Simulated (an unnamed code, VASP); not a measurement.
# OsClF in VASP and in the unnamed code

The input INCAR:

```
PREC = Accurate
ENCUT = 520
EDIFF = 1E-6
ISMEAR = 0
SIGMA = 0.01
LREAL = False
LASPH = True
NELM = 80
ALGO = Normal
ISIF = 2
LWAVE = False
LCHARG = False
LDIPOL = True
IDIPOL = 3
DIPOL = 0.5 0.5 0.310
GGA = PE
NBANDS = 18
```

KPOINTS

```
Automatic mesh
0
Gamma
  12 12 1
```

File POSCAR:

```
OsClF
1.0
    3.4752870170      0.0000000000      0.0000000000
   -1.7376435085      3.0096868422      0.0000000000
    0.0000000000      0.0000000000     29.0149698496
Os F Cl
1 1 1
Direct
    0.0000000000      0.0000000000      0.3107366903
    0.3333333333      0.6666666667      0.3458200925
    0.6666666667      0.3333333333      0.2739973463
```

Input for the unnamed code:

```yaml
crystal:
  lattice:
    - [3.475287017, 0.0, 0.0]
    - [-1.7376435085, 3.0096868422, 0.0]
    - [0.0, 0.0, 29.0149698496]
  atoms:
    - { symbol: Os, position: [0.0, 0.0, 0.3107366903] }
    - { symbol: F, position: [0.3333333333, 0.6666666667, 0.3458200925] }
    - { symbol: Cl, position: [0.6666666667, 0.3333333333, 0.2739973463] }
  periodic: [true, true, false]
kpoints:
  mp_grid: { grid: [12, 12, 1] }
  band_path:
    path:
      - [0.0, 0.0, 0.0]
      - [0.5, 0.0, 0.0]
      - [0.3333333333, 0.3333333333, 0.0]
      - [-0.083333, 0.161458, 0.0]
      - [0.223958, 0.223958, 0.0]
      - [0.2, 0.2, 0.0]
    npoints: 1
hamiltonian:
  xc: pbe
scf:
  occupations: { method: fixed }
  n_extra_bands: 4
output:
  forces: true
  stress: true
  eigenvalues: true
```

Alike in both runs: task single point; functional PBE; k mesh 12 × 12 × 1; no spin polarisation.

|  | VASP | unnamed code |
| --- | --- | --- |
| version | VASP 6.6.1 | unnamed code |
| potentials or method | VASP PAW PBE potentials, release 64 (Os, F, Cl) | plane waves, PAW |
| plane-wave cutoff (eV) | 520 | 420 |
| occupations | gaussian, width 0.01 eV | fixed |
| valence electrons in the cell | 22 | 30 |

|  | VASP | unnamed code | unnamed code less VASP |
| --- | --- | --- | --- |
| gap on the k mesh at the Fermi level (eV) | 1.40 | 1.41 | +0.009 |
| rms of the force components (eV/Å) | 0.159 | 0.181 | +0.0212 |

Atom by atom the forces differ by 0.070 eV/Å (rms over components). VASP's potentials hold 22 valence electrons a cell and the unnamed code's 30, so a difference there can come from the potentials and not from the codes.

Spin-orbit coupling is off throughout.

Time and hardware:

|  | VASP | unnamed code |
| --- | --- | --- |
| wall time | not given | 8.9 s |
| run on | 1 core | 2 threads |
| processor | Intel Xeon Platinum 8259CL (Skylake/Cascade Lake) | Arm Neoverse V1 |
| launch command | `mpirun -np 1 vasp_std > vasp.out` | `dft run input.yaml --threads 2 --pin off --max-ram 2764MiB --backend cpu --events-out ev --progress --plain --runs-dir out` |

Each run was timed once on a shared host, so it is rough. A time includes anything else that the run computed. The unnamed code was a development build. These times show the scale of the cost.
